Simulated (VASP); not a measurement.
A run of VASP 6.6.1 is set up as follows.

Contents of INCAR:

```
SYSTEM = ZnSe
  PREC = Accurate
  ENCUT = 520
  EDIFF = 1E-7
  ISMEAR = -1
  SIGMA = 0.02
  LREAL = .FALSE.
  LASPH = .TRUE.
  NELM = 60
  ALGO = Normal
  ISIF = 2
  LWAVE = .FALSE.
  LCHARG = .FALSE.
  LDIPOL = .TRUE.
  IDIPOL = 3
  DIPOL = 0.5 0.5 0.500
  GGA = PE
  IBRION = 2
  NSW = 60
  EDIFFG = -0.01
  KPAR = 4
```

The input KPOINTS:

```
regular mesh
0
G
  6 5 1
  0 0 0
```

POSCAR

```
ZnSe
1.0
    4.0536314796      0.0000000000      0.0000000000
    0.0000000000      5.7327006153      0.0000000000
    0.0000000000      0.0000000000     22.0804000000
Zn Se
4 4
Direct
    0.0000000000      0.8750000000      0.3623112077
    0.5000000000      0.3750000000      0.4541037355
    0.0000000000      0.8750000000      0.5458962639
    0.5000000000      0.3750000000      0.6376887923
    0.5000000000      0.6250000000      0.3623112077
    0.0000000000      0.1250000000      0.4541037355
    0.5000000000      0.6250000000      0.5458962639
    0.0000000000      0.1250000000      0.6376887923
```

Potentials or basis: VASP PAW PBE potentials, release 64 (Zn, Se).

The run is started by

```sh
$ cat potpaw_PBE.64/Zn/POTCAR potpaw_PBE.64/Se/POTCAR > POTCAR
$ mpirun -np 4 vasp_std > vasp.out
```

Estimate the energy gained by relaxing.

122.4 meV/atom.

What does it give for the band gap on the k mesh?

1.84 eV.

Final structure:
```
Zn Se
1.0
     4.05363    0.00000    0.00000
     0.00000    5.73270    0.00000
     0.00000    0.00000   22.08040
Zn Se
4 4
Direct
  0.00000 0.82569 0.38525
  0.50000 0.39877 0.44739
  0.00000 0.89877 0.55261
  0.50000 0.32569 0.61475
  0.50000 0.62942 0.35386
  0.00000 0.14612 0.45701
  0.50000 0.64612 0.54299
  0.00000 0.12942 0.64614
```

Run time: the PBE relaxation behind this (8 atoms in its input) took 19 min on 4 MPI ranks of AMD EPYC 7R13 (Zen 3). The host was shared with other jobs.
